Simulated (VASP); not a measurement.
# MnO (Cm) in VASP: further runs, part 3 of 3

VASP 6.6.1. The steps go on from the part before.

## (4) Single point, r2SCAN, collinear spin, ferromagnetic start

This run uses another cell than the first one, of 14.05 Å³/atom.

Contents of POSCAR:

```
MnO
1.0
    2.9513513485     -1.7054576679      0.0000000000
    2.9513513485      1.7054576679      0.0000000000
   -1.9713086957      0.0000000000      2.7914475425
Mn O
1 1
Direct
    0.5001990000      0.5001990000      0.5006650000
    0.7498025000      0.7498025000      0.2493360000
```

Contents of INCAR.step1:

```
SYSTEM = MnO
ALGO     = Normal         ! electronic algorithm
EDIFF    = 1E-4           ! SCF threshold, eV
ENCUT    = 520            ! plane-wave cutoff, eV
GGA      = PE             ! functional
ISMEAR   = -1             ! smearing method
ISPIN    = 2              ! spin polarisation
LASPH    = .TRUE.         ! aspherical terms in the spheres
LCHARG   = .FALSE.        ! write CHGCAR
LMAXMIX  = 4              ! l up to which the mixer works
LREAL    = .FALSE.        ! projectors in reciprocal space
LWAVE    = .TRUE.         ! write WAVECAR
MAGMOM   = 4 0            ! initial moments
NBANDS   = 20             ! bands
NELM     = 150            ! most SCF steps
PREC     = Accurate       ! precision mode
SIGMA    = 0.05           ! smearing width, eV
```

Contents of INCAR.step2:

```
SYSTEM = MnO
ALGO     = Normal         ! electronic algorithm
EDIFF    = 1E-6           ! SCF threshold, eV
ENCUT    = 520            ! plane-wave cutoff, eV
ISIF     = 2              ! what is computed and relaxed
ISMEAR   = -1             ! smearing method
ISPIN    = 2              ! spin polarisation
ISTART   = 1            
LASPH    = .TRUE.         ! aspherical terms in the spheres
LCHARG   = .FALSE.        ! write CHGCAR
LMAXMIX  = 4              ! l up to which the mixer works
LMIXTAU  = .TRUE.       
LORBIT   = 11             ! projections on sites
LREAL    = .FALSE.        ! projectors in reciprocal space
LWAVE    = .FALSE.        ! write WAVECAR
MAGMOM   = 4 0            ! initial moments
METAGGA  = R2SCAN         ! meta-GGA
NBANDS   = 20             ! bands
NELM     = 150            ! most SCF steps
PREC     = Accurate       ! precision mode
SIGMA    = 0.05           ! smearing width, eV
```

Contents of KPOINTS:

```
k-points
0
G
  9 9 9
  0 0 0
```

Potentials or basis: VASP PAW PBE potentials, release 64 (Mn_pv, O).

Started as:

```bash
$ cat potpaw_PBE.64/Mn_pv/POTCAR potpaw_PBE.64/O/POTCAR > POTCAR
$ cp INCAR.step1 INCAR
$ mpirun -np 1 vasp_std > vasp.out
$ cp INCAR.step2 INCAR
$ mpirun -np 1 vasp_std > vasp.out
```

OUTCAR:

```text
SYSTEM = MnO
   EDIFF = 1E-6
   ENCUT = 520
   ISIF = 2
   ISMEAR = -1
   ISPIN = 2
   ISTART = 1
   LASPH = .TRUE.
   LORBIT = 11
   LREAL = .FALSE.
   METAGGA = R2SCAN
   NELM = 150
   PREC = Accurate

 ion  position               nearest neighbor table
   1  0.500  0.500  0.501-   2 2.09   2 2.09   2 2.09   2 2.09
   2  0.750  0.750  0.249-   1 2.09   1 2.09   1 2.09   1 2.09

  LATTYP: Found a base centered monoclinic cell.
 ALAT       =     5.9027026970
 B/A-ratio  =     0.5778565364
 C/A-ratio  =     0.5789455757
 COS(beta)  =    -0.5768541066

  Lattice vectors:

 A1 = (   2.9513513485,  -1.7054576679,   0.0000000000)
 A2 = (   2.9513513485,   1.7054576679,   0.0000000000)
 A3 = (  -1.9713086957,   0.0000000000,   2.7914475425)

Analysis of symmetry for initial positions (statically):
=====================================================================
 Subroutine PRICEL returns:
 Original cell was already a primitive cell.
[... 753 lines left out ...]
      3     -41.4008      1.00000
      4     -15.1315      1.00000
      5       0.3896      1.00000
      6       0.4045      1.00000
[... 541 lines left out ...]
     19      27.5617      0.00000
     20      31.4784      0.00000

 [... further k-points ...]

------------------------ aborting loop because EDIFF is reached ----------------------------------------

  FORCE on cell =-STRESS in cart. coord.  units (eV):
  Direction    XX          YY          ZZ          XY          YZ          ZX
  --------------------------------------------------------------------------------------
  -------------------------------------------------------------------------------------
  Total       -0.6555210     -0.6549868     -0.6910013      0.0000000      0.0000000      0.0054402
  in kB      -37.3745384    -37.3440815    -39.3974508      0.0000000      0.0000000      0.3101751
  external PRESSURE =     -38.0386902 kB  Pullay stress =       0.0000000 kB

 VOLUME and BASIS-vectors are now :
 -----------------------------------------------------------------------------
  energy-cutoff  :      520.00
  volume of cell :       28.10
      direct lattice vectors                 reciprocal lattice vectors
     2.951351348 -1.705457668  0.000000000     0.169413920 -0.293176436  0.119639408
     2.951351348  1.705457668  0.000000000     0.169413920  0.293176436  0.119639408
    -1.971308696  0.000000000  2.791447542     0.000000000  0.000000000  0.358237074

 POSITION                                       TOTAL-FORCE (eV/Angst)
 -----------------------------------------------------------------------------------
      1.96556      0.00000      1.39758         0.001813      0.000000      0.001259
      3.93434      0.00000      0.69601        -0.001813      0.000000     -0.001259
 -----------------------------------------------------------------------------------
    total drift:                                0.000003      0.000000      0.001056

  FREE ENERGIE OF THE ION-ELECTRON SYSTEM (eV)
  ---------------------------------------------------
  free  energy   TOTEN  =       -24.3745580338 eV

  energy  without entropy=      -24.3737247854  energy(sigma->0) =      -24.37414141

 total charge

# of ion       s       p       d       tot
------------------------------------------
    1        0.233   6.199   4.922  11.354
    2        1.555   3.468   0.000   5.023
--------------------------------------------------
tot          1.789   9.667   4.922  16.377

 magnetization (x)

# of ion       s       p       d       tot
------------------------------------------
    1        0.032   0.051   4.418   4.501
    2        0.020   0.154   0.000   0.174
--------------------------------------------------
tot          0.052   0.205   4.418   4.675
```

OUTCAR.step1:

```text
SYSTEM = MnO
   EDIFF = 1E-4
   ENCUT = 520
   GGA = PE
   ISMEAR = -1
   ISPIN = 2
   LASPH = .TRUE.
   LREAL = .FALSE.
[... 1347 lines left out ...]
      1.96556      0.00000      1.39758         0.001422      0.000000      0.001235
      3.93434      0.00000      0.69601        -0.001422      0.000000     -0.001235
 -----------------------------------------------------------------------------------
    total drift:                                0.000029      0.000000     -0.000189

  FREE ENERGIE OF THE ION-ELECTRON SYSTEM (eV)
  ---------------------------------------------------
  free  energy   TOTEN  =       -16.4136065352 eV

  energy  without entropy=      -16.4116794535  energy(sigma->0) =      -16.41264299
```

OSZICAR.step1:

```text
N       E                     dE             d eps       ncg     rms          rms(c)
DAV:   1     0.173294755821E+03    0.17329E+03   -0.10829E+04 16464   0.108E+03
DAV:   2    -0.975632816454E+01   -0.18305E+03   -0.17103E+03 16812   0.318E+02
DAV:   3    -0.190961937587E+02   -0.93399E+01   -0.92225E+01 18480   0.783E+01
DAV:   4    -0.191745531120E+02   -0.78359E-01   -0.78343E-01 18344   0.751E+00
DAV:   5    -0.191754009153E+02   -0.84780E-03   -0.84779E-03 18476   0.771E-01    0.150E+01
DAV:   6    -0.168514344130E+02    0.23240E+01   -0.13704E+01 21580   0.380E+01    0.145E+01
DAV:   7    -0.164288318433E+02    0.42260E+00   -0.18584E+00 17864   0.198E+01    0.835E+00
DAV:   8    -0.164270946111E+02    0.17372E-02   -0.19533E-01 18372   0.306E+00    0.467E+00
DAV:   9    -0.164129099152E+02    0.14185E-01   -0.54079E-02 16852   0.218E+00    0.863E-01
DAV:  10    -0.164129662231E+02   -0.56308E-04   -0.10159E-02 17336   0.966E-01    0.285E-01
DAV:  11    -0.164134407258E+02   -0.47450E-03   -0.17585E-03 18488   0.370E-01    0.116E-01
DAV:  12    -0.164135670960E+02   -0.12637E-03   -0.70790E-05 15648   0.108E-01    0.432E-02
DAV:  13    -0.164136065352E+02   -0.39439E-04   -0.36811E-05 13472   0.496E-02
   1 F= -.16413607E+02 E0= -.16412643E+02  d E =-.192708E-02  mag=     4.9980
```

Wall time 11 min (1 thread of Intel Xeon Platinum 8488C (Sapphire Rapids), shared host); peak memory 0.31 GiB.

Results:

* Free energy: -24.3746 eV
* Pressure: -3.8 GPa
* Net moment: 5.00 μB per cell
* Site moments: Mn +4.50; O +0.17 μB
* Valence electrons inside the program's atomic spheres: Mn 11.35; O 5.02

Forces in eV/Å, atoms in the order of the input:
```
Mn   0.002  0.000  0.001
O   -0.002  0.000 -0.001
```

Stress tensor (GPa, compression positive):
```
-3.74  0.00  0.03
 0.00 -3.73  0.00
 0.03  0.00 -3.94
```

Caveat: the cell stands under tension; the PAW data sets were made with another functional, which shifts forces and pressure a little; a cell with one magnetic atom can't hold antiferromagnetic order, which such compounds often take; semilocal functionals often make such compounds metallic where correlation or magnetic order opens a gap, which also shifts bond lengths.

## (5) Single point, r2SCAN, collinear spin, ferromagnetic start

This run uses another cell than the first one, of 14.34 Å³/atom.

Contents of POSCAR:

```
MnO
1.0
    2.9712935166     -1.7169813801      0.0000000000
    2.9712935166      1.7169813801      0.0000000000
   -1.9846287531      0.0000000000      2.8103092467
Mn O
1 1
Direct
    0.5001990000      0.5001990000      0.5006650000
    0.7498025000      0.7498025000      0.2493360000
```

Contents of INCAR.step1:

```
PREC     = Accurate       # precision mode
ENCUT    = 520            # plane-wave cutoff, eV
ISMEAR   = -1             # smearing method
SIGMA    = 0.05           # smearing width, eV
LREAL    = F              # projectors in reciprocal space
LASPH    = T              # aspherical terms in the spheres
NELM     = 150            # most SCF steps
ISPIN    = 2              # spin polarisation
MAGMOM   = 4 0            # initial moments
LMAXMIX  = 4              # l up to which the mixer works
NBANDS   = 20             # bands
GGA      = PE             # functional
ALGO     = Normal         # electronic algorithm
EDIFF    = 1E-4           # SCF threshold, eV
LWAVE    = T              # write WAVECAR
LCHARG   = F              # write CHGCAR
```

Contents of INCAR.step2:

```
PREC     = Accurate       # precision mode
ENCUT    = 520            # plane-wave cutoff, eV
EDIFF    = 1E-6           # SCF threshold, eV
ISMEAR   = -1             # smearing method
SIGMA    = 0.05           # smearing width, eV
LREAL    = F              # projectors in reciprocal space
LASPH    = T              # aspherical terms in the spheres
NELM     = 150            # most SCF steps
ALGO     = Normal         # electronic algorithm
ISIF     = 2              # what is computed and relaxed
LWAVE    = F              # write WAVECAR
LCHARG   = F              # write CHGCAR
ISPIN    = 2              # spin polarisation
MAGMOM   = 4 0            # initial moments
LORBIT   = 11             # projections on sites
LMAXMIX  = 4              # l up to which the mixer works
METAGGA  = R2SCAN         # meta-GGA
LMIXTAU  = T            
NBANDS   = 20             # bands
ISTART   = 1
```

Contents of KPOINTS:

```
Automatic mesh
0
Gamma
  9 9 9
```

Started as:

```bash
$ cat potpaw_PBE.64/Mn_pv/POTCAR potpaw_PBE.64/O/POTCAR > POTCAR
$ cp INCAR.step1 INCAR
$ mpirun -np 1 vasp_std > vasp.out
$ cp INCAR.step2 INCAR
$ mpirun -np 1 vasp_std > vasp.out
```

Wall time 12 min (1 thread of Intel Xeon Platinum 8488C (Sapphire Rapids), shared host); peak memory 0.31 GiB.

It converged, with:

```yaml
Free_energy: -24.3572 eV
Pressure: -5.9 GPa
Net_moment: 5.00 μB per cell
Site_moments: Mn +4.51; O +0.17 μB
Valence_electrons_inside_the_program's_atomic_spheres: Mn 11.33; O 5.01
```

Stress tensor (GPa, compression positive):
```
-5.87  0.00  0.03
 0.00 -5.87  0.00
 0.03  0.00 -6.07
```

Levels at points of the mesh, in eV from the Fermi level:
Spin up:
```csv
k point,band 9,band 10,band 11,band 12,band 13,band 14,band 15,band 16
"(0.00, 0.00, 0.00)",-2.91,-0.98,-0.07,-0.07,-0.06,12.54,12.61,12.61
```
Spin down:
```tsv
k point	band 5	band 6	band 7	band 8	band 9	band 10
(0.00, 0.00, 0.00)	-4.25	-4.24	-4.23	0.58	2.89	2.89
```

Caveat: the cell stands under tension; the PAW data sets were made with another functional, which shifts forces and pressure a little; a cell with one magnetic atom can't hold antiferromagnetic order, which such compounds often take; semilocal functionals often make such compounds metallic where correlation or magnetic order opens a gap, which also shifts bond lengths.

## (6) The runs side by side

```tsv
level	potentials or basis	cell	pressure (GPa)	moment (μB)
LDA	VASP PAW LDA potentials, release 64 (Mn_pv, O)	a = 3.477, b = 3.477, c = 3.486 Å, angles 120.0, 120.0, 60.0°, 2 atoms	-15.5	4.99
PBEsol	VASP PAW PBE potentials, release 64 (Mn_pv, O)	a = 3.499, b = 3.499, c = 3.508 Å, angles 120.0, 120.0, 60.0°, 2 atoms	-12.7	5.00
r2SCAN	VASP PAW PBE potentials, release 64 (Mn_pv, O)	a = 3.409, b = 3.409, c = 3.417 Å, angles 120.0, 120.0, 60.0°, 2 atoms	-3.8	5.00
r2SCAN	VASP PAW PBE potentials, release 64 (Mn_pv, O)	a = 3.432, b = 3.432, c = 3.440 Å, angles 120.0, 120.0, 60.0°, 2 atoms	-5.9	5.00
```

Alike in all rows: task single point; spin collinear, ferromagnetic start; k mesh 9 × 9 × 9; cutoff (eV) 520; smearing fermi-dirac 0.05 eV.

Caveats: the cell stands under tension; a cell with one magnetic atom can't hold antiferromagnetic order, which such compounds often take; semilocal functionals often make such compounds metallic where correlation or magnetic order opens a gap, which also shifts bond lengths; the PAW data sets were made with another functional, which shifts forces and pressure a little (at least some runs).

Absolute energies hang on the potentials; compare differences alone.
